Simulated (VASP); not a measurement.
# SiNi (P1) in VASP: single point with r2SCAN

Aim: the single point of SiNi with r2SCAN.

Program: VASP 6.6.1. These are calculated values, not measurements. Logs are shortened: lines on timing, memory, paths and dates and some standing lists are left out, and cuts for length are marked.

### Step 1. The cell of the first run

The typed cell holds 2 atoms: a = 3.486 Å, b = 3.498 Å, c = 3.535 Å, α = 59.49°, β = 59.75°, γ = 59.59°.

### Step 2. Single point, r2SCAN

Input file POSCAR:

```
SiNi
1.0
    0.0233090000      2.4683530000      2.4608250000
    2.4837760000      0.0217240000      2.4624110000
    2.5068040000      2.4929670000     -0.0013040000
Ni Si
1 1
Direct
    0.4252590000      0.4870430000      0.5565340000
    0.0410820000      0.0344870000      0.9657040000
```

Input file INCAR.step1:

```
PREC = Accurate
ENCUT = 660
ISMEAR = 1
SIGMA = 0.1322
LREAL = False
LASPH = True
NELM = 120
NBANDS = 14
GGA = PE
ALGO = Normal
EDIFF = 1E-5
LWAVE = True
LCHARG = False
GGA_COMPAT = False
```

Input file INCAR.step2:

```
PREC = Accurate
ENCUT = 660
EDIFF = 1E-6
ISMEAR = 1
SIGMA = 0.1322
LREAL = False
LASPH = True
NELM = 120
ALGO = Normal
ISIF = 2
LWAVE = False
LCHARG = False
METAGGA = R2SCAN
LMIXTAU = True
NBANDS = 14
ISTART = 1
GGA_COMPAT = False
```

Input file KPOINTS:

```
Automatic mesh
0
Gamma
  6 6 6
  0.5 0 0
```

Potentials or basis: VASP PAW PBE potentials, release 64 (Ni, Si).

The run is started by

```bash
cat potpaw_PBE.64/Ni/POTCAR potpaw_PBE.64/Si/POTCAR > POTCAR
cp INCAR.step1 INCAR
mpirun -np 1 vasp_std > vasp.out
cp INCAR.step2 INCAR
mpirun -np 1 vasp_std > vasp.out
```

OUTCAR:

```text
PREC = Accurate
   ENCUT = 660
   EDIFF = 1E-6
   ISMEAR = 1
   LREAL = False
   LASPH = True
   NELM = 120
   ISIF = 2
   METAGGA = R2SCAN
   ISTART = 1

 ion  position               nearest neighbor table
   1  0.425  0.487  0.557-   2 2.06   2 2.41   2 2.45   2 2.56   2 2.62   2 2.87
   2  0.041  0.034  0.966-   1 2.06   1 2.41   1 2.45   1 2.56   1 2.62   1 2.87

  LATTYP: Found a triclinic cell.
 ALAT       =     6.0169994937
 B/A-ratio  =     0.5766753047
 C/A-ratio  =     0.8184379708
 COS(alpha) =     0.0009113400
 COS(beta)  =     0.4102253529
 COS(gamma) =     0.8637444370

  Lattice vectors:

 A1 = (   2.4374390000,  -4.9178720000,   2.4653010000)
 A2 = (   2.4604670000,  -2.4466290000,   0.0015860000)
 A3 = (   0.0002810000,  -0.0028900000,   4.9245400000)

Analysis of symmetry for initial positions (statically):
=====================================================================
 Subroutine PRICEL returns:
 Original cell was already a primitive cell.

 Routine SETGRP: Setting up the symmetry group for a
 triclinic supercell.

 Subroutine GETGRP returns: Found  1 space group operations
 (whereof  1 operations were pure point group operations)
 out of a pool of  2 trial point group operations.

The static configuration has the point symmetry C_1 .

Analysis of symmetry for dynamics (positions and initial velocities):
=====================================================================
 Subroutine PRICEL returns:
 Original cell was already a primitive cell.

 Routine SETGRP: Setting up the symmetry group for a
 triclinic supercell.

 Subroutine GETGRP returns: Found  1 space group operations
 (whereof  1 operations were pure point group operations)
 out of a pool of  2 trial point group operations.

The dynamic configuration has the point symmetry C_1 .

 Subroutine INISYM returns: Found  1 space group operations
 (whereof  1 operations are pure point group operations),
 and found     1 'primitive' translations

----------------------------------------------------------------------------------------

                                     Primitive cell

  volume of cell :      30.2049

  direct lattice vectors                    reciprocal lattice vectors
     0.023309000  2.468353000  2.460825000    -0.203236764  0.204471098  0.203196244
     2.483776000  0.021724000  2.462411000     0.203211488 -0.204233248  0.202933201
     2.506804000  2.492967000 -0.001304000     0.199459323  0.200455888 -0.202958394

  length of vectors
     3.485537193  3.497582463  3.535385758     0.352707139  0.352403196  0.348078575

  position of ions in fractional coordinates (direct lattice)
     0.425259000  0.487043000  0.556534000
     0.041082000  0.034487000  0.965704000

  ion indices of the primitive-cell ions
   primitive index   ion index
                 1           1
                 2           2

----------------------------------------------------------------------------------------

 KPOINTS: Automatic mesh

Automatic generation of k-mesh.
 Grid dimensions read from file:
 generate k-points for:    6    6    6

 Generating k-lattice:

  Cartesian coordinates                     Fractional coordinates (reciprocal lattice)
    -0.033872794  0.034078516  0.033866041     0.166666667  0.000000000  0.000000000
     0.033868581 -0.034038875  0.033822200     0.000000000  0.166666667  0.000000000
     0.033243220  0.033409315 -0.033826399    -0.000000000 -0.000000000  0.166666667

  Length of vectors
     0.058784523  0.058733866  0.058013096

  Shift w.r.t. Gamma in fractional coordinates (k-lattice)
     0.500000000  0.000000000  0.000000000

 Subroutine IBZKPT returns following result:
 ===========================================

 Found    108 irreducible k-points:

 Following reciprocal coordinates:
            Coordinates               Weight
  0.083333 -0.000000 -0.000000      2.000000
  0.250000 -0.000000  0.000000      2.000000
  0.416667 -0.000000 -0.000000      2.000000
  0.083333  0.166667  0.000000      2.000000
  0.250000  0.166667  0.000000      2.000000
  0.416667  0.166667 -0.000000      2.000000
[... 16 lines left out ...]
 -0.250000  0.000000  0.166667      2.000000
 -0.083333  0.000000  0.166667      2.000000
 [... further k-points ...]
   k-points           NKPTS =    108   k-points in BZ     NKDIM =    108   number of bands    NBANDS=     14
   number of dos      NEDOS =    301   number of ions     NIONS =      2
   total plane-waves  NPLWV =  27000
   dimension x,y,z NGX =    30 NGY =   30 NGZ =   30
   dimension x,y,z NGXF=    60 NGYF=   60 NGZF=   60
   ions per type =               1   1
   NGX,Y,Z   is equivalent  to a cutoff of  14.31, 14.26, 14.11 a.u.
   NGXF,Y,Z  is equivalent  to a cutoff of  28.62, 28.52, 28.21 a.u.
 SYSTEM =  unknown system
   PREC   = accura    normal or accurate (medium, high low for compatibility)
   ISTART =      1    job   : 0-new  1-cont  2-samecut
   ICHARG =      0    charge: 1-file 2-atom 10-const
   ISPIN  =      1    spin polarized calculation?
   LNONCOLLINEAR =      F non collinear calculations
   LSORBIT =      F    spin-orbit coupling
   LASPH  =      T    aspherical Exc in radial PAW
   ENCUT  =  660.0 eV  48.51 Ry    6.96 a.u.   7.30  7.33  7.41*2*pi/ulx,y,z
   NELM   =    120;   NELMIN=  2; NELMDL=  0     # of ELM steps
   EDIFF  = 0.1E-05   stopping-criterion for ELM
   LREAL  =      F    real-space projection
[... 7 lines left out ...]
   TEBEG  =    0.0;   TEEND  =   0.0 temperature during run
   PSTRESS=    0.0 pullay stress
   NELECT =      14.0000    total number of electrons
   NUPDOWN=      -1.0000    fix difference up-down
   EMIN   =  10.00;   EMAX   =-10.00  energy-range for DOS
   EFERMI =   0.00;   METHOD = LEGACY
   ISMEAR =     1;   SIGMA  =   0.13  broadening in eV -4-tet -1-fermi 0-gaus
   EFERMI_NEDOS =   21; number of points for ismear=-14 and -15
   IALGO  =     38    algorithm
   IMIX   =      4    mixing-type and parameters
     AMIX     =   0.40;   BMIX     =  1.00
     AMIX_MAG =   1.60;   BMIX_MAG =  1.00
  volume/ion in A,a.u.               =      15.10       101.92
  Fermi-wavevector in a.u.,A,eV,Ry     =   1.266947  2.394183 21.839468  1.605156
  Thomas-Fermi vector in A             =   2.400121
   LORBIT       =      0    0 simple, 1 ext, 2 COOP (PROOUT), +10 PAW based schemes
   METAGGA = R2SCAN    functional components
   LHFCALC =     F    Hartree Fock is set to
   AEXX    =    0.0000 exact exchange contribution
   IVDW    =     0    specifies the selected vdW correction
   LEPSILON=     F    determine dielectric tensor
   LRPA    =     F    only Hartree local field effects (RPA)
 non-spin polarized calculation
 Methfessel and Paxton  Order N= 1 SIGMA  =   0.13
  energy-cutoff  :      660.00
  volume of cell :       30.20
 maximum number of plane-waves:      1189
 NGX is ok and might be reduce to    30

 number of electron      14.0000001 magnetization

 Free energy of the ion-electron system (eV)
  ---------------------------------------------------
  ext. energy  EPLUGINS =         0.00000000
  ---------------------------------------------------
  free energy    TOTEN  =       -20.04134312 eV

  energy without entropy =      -20.04311722  energy(sigma->0) =      -20.04193449

 E-fermi :   7.3651     XC(G=0): -11.7914

 val. band max:        7.3584257168   @ k =   0.4167  -0.3333   0.1667
 cond. band min:       7.3750444701   @ k =  -0.2500   0.0000   0.1667
 fundamental gap:      0.0166187533
 Fermi energy:         7.3650976088

 k-point     1 :       0.0833   -0.0000   -0.0000
  band No.  band energies     occupation
      1      -4.1065      2.00000
      2       4.5909      2.00000
      3       4.7353      2.00000
      4       4.8452      2.00000
      5       5.2074      2.00000
      6       5.2883      2.00000
      7      10.9423      0.00000
      8      11.3982      0.00000
      9      11.6337      0.00000
     10      16.5230      0.00000
     11      16.9238      0.00000
     12      17.3635      0.00000
     13      18.4356      0.00000
     14      19.9166      0.00000

 k-point     2 :       0.2500   -0.0000    0.0000
  band No.  band energies     occupation
      1      -3.0981      2.00000
      2       4.0075      2.00000
      3       4.5582      2.00000
      4       4.6033      2.00000
      5       5.3330      2.00000
      6       5.3667      2.00000
      7       7.8298     -0.00001
      8      11.6287      0.00000
      9      11.6949      0.00000
     10      15.1176      0.00000
     11      15.9661      0.00000
     12      16.7730      0.00000
     13      19.4519      0.00000
     14      19.8190      0.00000

 k-point     3 :       0.4167   -0.0000   -0.0000
  band No.  band energies     occupation
      1      -1.2966      2.00000
      2       2.0929      2.00000
      3       4.2134      2.00000
      4       4.3274      2.00000
      5       5.5629      2.00000
      6       5.5921      2.00000
      7       6.3424      2.00000
      8      11.8660      0.00000
      9      12.1009      0.00000
     10      14.0349      0.00000
     11      14.2286      0.00000
     12      15.2804      0.00000
     13      19.6878      0.00000
     14      22.5647      0.00000

 k-point     4 :       0.0833    0.1667    0.0000
  band No.  band energies     occupation
      1      -3.7636      2.00000
      2       4.3936      2.00000
      3       4.7940      2.00000
      4       4.8212      2.00000
      5       5.1724      2.00000
      6       5.3044      2.00000
      7       9.9006     -0.00000
      8      10.6927      0.00000
      9      11.7604      0.00000
     10      16.0099      0.00000
     11      16.5676      0.00000
     12      17.6021      0.00000
     13      17.8780      0.00000
     14      20.4598      0.00000

 k-point     5 :       0.2500    0.1667    0.0000
  band No.  band energies     occupation
      1      -3.1013      2.00000
      2       3.9852      2.00000
      3       4.7706      2.00000
      4       4.8118      2.00000
      5       5.0969      2.00000
      6       5.4612      2.00000
      7       9.1160     -0.00000
      8       9.7540     -0.00000
      9      11.0714      0.00000
     10      14.0367      0.00000
     11      15.3398      0.00000
[... 276 lines left out ...]
 k-point    22 :      -0.4167    0.0000    0.1667
  band No.  band energies     occupation
      1      -0.4999      2.00000
      2       1.8651      2.00000
      3       4.0399      2.00000
      4       4.2774      2.00000
      5       5.5862      2.00000
      6       5.7090      2.00000
      7       6.2332      2.00000
      8       9.2469     -0.00000
      9      10.9456      0.00000
     10      13.2512      0.00000
     11      16.2489      0.00000
     12      17.0564      0.00000
     13      21.0276      0.00000
     14      22.0117      0.00000

 k-point    23 :      -0.2500    0.0000    0.1667
  band No.  band energies     occupation
      1      -2.1653      2.00000
      2       3.5394      2.00000
      3       4.2409      2.00000
      4       4.3821      2.00000
      5       5.3861      2.00000
      6       5.6203      2.00000
      7       7.3750      0.87305
      8       8.7753     -0.00000
      9      12.2150      0.00000
     10      14.6244      0.00000
     11      15.8219      0.00000
     12      17.0644      0.00000
     13      19.0819      0.00000
     14      20.0120      0.00000

 k-point    24 :      -0.0833    0.0000    0.1667
  band No.  band energies     occupation
      1      -3.4452      2.00000
      2       4.2188      2.00000
      3       4.6205      2.00000
      4       4.7550      2.00000
      5       5.2235      2.00000
      6       5.3846      2.00000
      7       8.7018     -0.00000
      8      10.6048      0.00000
      9      12.2132      0.00000
     10      16.0132      0.00000
     11      16.5202      0.00000
     12      17.0154      0.00000
     13      18.1012      0.00000
     14      19.4119      0.00000

 [... further k-points ...]

------------------------ aborting loop because EDIFF is reached ----------------------------------------

  FORCE on cell =-STRESS in cart. coord.  units (eV):
  Direction    XX          YY          ZZ          XY          YZ          ZX
  --------------------------------------------------------------------------------------
  -------------------------------------------------------------------------------------
  Total       -2.7838101     -3.0514440      1.9809977      0.0549162     -0.1761626      0.2157823
  in kB     -147.6635781   -161.8598661    105.0794379      2.9129595     -9.3443141     11.4458913
  external PRESSURE =     -68.1480021 kB  Pullay stress =       0.0000000 kB

 VOLUME and BASIS-vectors are now :
 -----------------------------------------------------------------------------
  energy-cutoff  :      660.00
  volume of cell :       30.20
      direct lattice vectors                 reciprocal lattice vectors
     0.023309000  2.468353000  2.460825000    -0.203236764  0.204471098  0.203196244
     2.483776000  0.021724000  2.462411000     0.203211488 -0.204233248  0.202933201
     2.506804000  2.492967000 -0.001304000     0.199459323  0.200455888 -0.202958394

 POSITION                                       TOTAL-FORCE (eV/Angst)
 -----------------------------------------------------------------------------------
      2.61474      2.44769      2.24506         0.030157     -0.010321      1.973465
      2.50745      2.50962      0.18476        -0.030157      0.010321     -1.973465
 -----------------------------------------------------------------------------------
    total drift:                                0.000740      0.000269     -0.000454

  FREE ENERGIE OF THE ION-ELECTRON SYSTEM (eV)
  ---------------------------------------------------
  free  energy   TOTEN  =       -20.0413431192 eV

  energy  without entropy=      -20.0431172188  energy(sigma->0) =      -20.04193449
```

It took 4.6 min on 1 thread of Intel Xeon 8481C, shared host; peak memory 0.22 GiB.

What came out:

- Free energy: -20.0413 eV
- Pressure: -6.8 GPa
- Largest force: 1.974 eV/Å
- Band gap on the k mesh: zero (bands 7 and 8 overlap by 4.23 eV)

Forces on the atoms (eV/Å):
```
Ni   0.030 -0.010  1.973
Si  -0.030  0.010 -1.973
```

Stress tensor (GPa, compression positive):
```
-14.77   0.29   1.14
  0.29 -16.19  -0.93
  1.14  -0.93  10.51
```

Caveat: the k points lie up to 0.37 Å⁻¹ apart, too coarse for converged energies and pressures of a metal; the PAW data sets were made with another functional, which shifts forces and pressure a little.
